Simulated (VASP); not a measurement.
A run of VASP 6.6.1:

Contents of INCAR:

```
SYSTEM = Si5W3
  PREC = Accurate
  ENCUT = 520
  EDIFF = 1E-7
  ISMEAR = 0
  SIGMA = 0.1
  LREAL = Auto
  LASPH = .True.
  NELM = 60
  ALGO = Normal
  ISIF = 2
  LWAVE = .False.
  LCHARG = .False.
  GGA = PE
  NBANDS = 111
  ISYM = 0
```

The input KPOINTS:

```
Automatic mesh
0
Gamma
  2 2 2
  0.5 0.5 0.5
```

The input POSCAR:

```
Si5W3
1.0
    7.2106387443     -0.6682008124      0.2008928618
   -0.6910348736      7.1999048593      0.7247417620
    0.2023248561      0.7286524317      7.1136230182
Si W
15 9
Direct
    0.6733616878      0.8314838817      0.2517718892
    0.1896214777      0.8101192992      0.9209871612
    0.1160067840      0.7869429582      0.6117937161
    0.1993404681      0.1894373190      0.2981440326
    0.9369964559      0.0868735438      0.8545262969
    0.4843654067      0.6694663559      0.0175946637
    0.3372732557      0.7569216557      0.3787489245
    0.5160645685      0.9029144675      0.6272550770
    0.5073146762      0.0273619936      0.9678207269
    0.0062869164      0.8869648079      0.1861146424
    0.2284658092      0.2771686395     -0.0465008589
    0.6201073112      0.3652542068     -0.0208837240
    0.0841448090      0.3789582469      0.5564961767
    0.7672602436      0.7209237638      0.7680752438
    0.8099171290      0.3501660133      0.2570034932
    0.1377651295      0.5360349612      0.1899498680
    0.4911518845      0.4751572229      0.3591892448
    0.8836824519      1.0244252353      0.5096956704
    0.4280115768      0.5349144071      0.7111590103
    0.8501745329      0.6131984283      0.4590304481
    0.9747396866      0.4846584814      0.8589782745
    0.6858308287      0.2437987105      0.6657223798
    0.2788541026      0.1121473602      0.6681493719
    0.5223614102      0.1042959434      0.3012594130
```

Potentials or basis: VASP PAW PBE potentials, release 64 (Si, W_sv).

Launch:

```sh
$ cat potpaw_PBE.64/Si/POTCAR potpaw_PBE.64/W_sv/POTCAR > POTCAR
$ mpirun -np 1 vasp_std > vasp.out
```

Hardware: 1 thread of Intel Xeon 8481C, with other jobs on the host.

Question: How long does it take, and how much memory?

Answer: Wall time 7.1 min on 1 thread of Intel Xeon 8481C, with other jobs on the host, peak memory 0.43 GiB. Counts: scf iterations 21, k points 4.
